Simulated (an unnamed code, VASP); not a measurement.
One calculation of Sb, two programs

Contents of INCAR:

```
PREC = Accurate
ENCUT = 520
EDIFF = 1E-7
ISMEAR = -1
SIGMA = 0.05
LREAL = False
LASPH = True
NELM = 80
ALGO = Normal
ISIF = 2
LWAVE = False
LCHARG = True
LDIPOL = True
IDIPOL = 3
DIPOL = 0.5 0.5 0.500
GGA = PE
LELF = True
LVHAR = True
LVACPOTAV = True
NBANDS = 24
```

Contents of KPOINTS:

```
regular mesh
0
Gamma
  10 10 1
```

POSCAR

```
Sb
1.0
    3.3880510205      0.0000000000      0.0000000000
    0.0000000000      3.3880510205      0.0000000000
    0.0000000000      0.0000000000     27.9786000000
Sb
6
Direct
    0.2500000000      0.2500000000      0.2859333695
    0.7500000000      0.7500000000      0.3715600217
    0.2500000000      0.2500000000      0.4571866739
    0.7500000000      0.7500000000      0.5428133261
    0.2500000000      0.2500000000      0.6284399783
    0.7500000000      0.7500000000      0.7140666305
```

Input for the unnamed code:

```yaml
crystal:
  lattice:
    - [3.3880510205, 0.0, 0.0]
    - [0.0, 3.3880510205, 0.0]
    - [0.0, 0.0, 27.9786]
  atoms:
    - { symbol: Sb, position: [0.25, 0.25, 0.2859333695] }
    - { symbol: Sb, position: [0.75, 0.75, 0.3715600217] }
    - { symbol: Sb, position: [0.25, 0.25, 0.4571866739] }
    - { symbol: Sb, position: [0.75, 0.75, 0.5428133261] }
    - { symbol: Sb, position: [0.25, 0.25, 0.6284399783] }
    - { symbol: Sb, position: [0.75, 0.75, 0.7140666305] }
kpoints:
  mp_grid: { grid: [10, 10, 1] }
scf:
  occupations: { method: fermi_dirac, width: 0.05 }
hamiltonian:
  xc: pbe
  pseudopotentials: { kind: paw }
output:
  forces: true
  stress: true
  eigenvalues: true
  populations: true
efield:
  axis: 3
  amplitude: 0
  dipole_correction: true
```

Alike in both runs: task single point; functional PBE; k mesh 10 × 10 × 1; occupations fermi-dirac, width 0.05 eV; no spin polarisation.

|  | VASP | unnamed code |
| --- | --- | --- |
| version | VASP 6.6.1 | unnamed code |
| potentials or method | VASP PAW PBE potentials, release 64 (Sb) | PAW with the unnamed code's default frozen-core files, scalar-relativistic |
| plane-wave cutoff (eV) | 520 | 420 |
| valence electrons in the cell | 30 | 90 |

```csv
,VASP,unnamed code,unnamed code less VASP
rms of the force components (eV/Å),0.140,0.137,-0.0026
```

Atom by atom the forces differ by 0.004 eV/Å (rms over components). VASP's potentials hold 30 valence electrons a cell and the unnamed code's 90, so a difference there can come from the potentials and not from the codes.

Neither program's run includes spin-orbit coupling.

Run times:

|  | unnamed code | VASP |
| --- | --- | --- |
| wall time | 12 s | not given |
| run on | 2 threads | 1 core |
| processor | Intel Xeon Platinum 8488C (Sapphire Rapids) | Intel Xeon 6975P-C (Granite Rapids) |
| launch command | `dft run input.yaml --threads 2 --pin off --max-ram 4096MiB --backend cpu --events-out ev --progress --plain --runs-dir out` | `mpirun -np 1 vasp_std > vasp.out` |

Each time is that of a single run on a host shared with other jobs, which can slow it. A run may also have computed things that aren't shown. The unnamed code was a development build. These times show the scale of the cost.
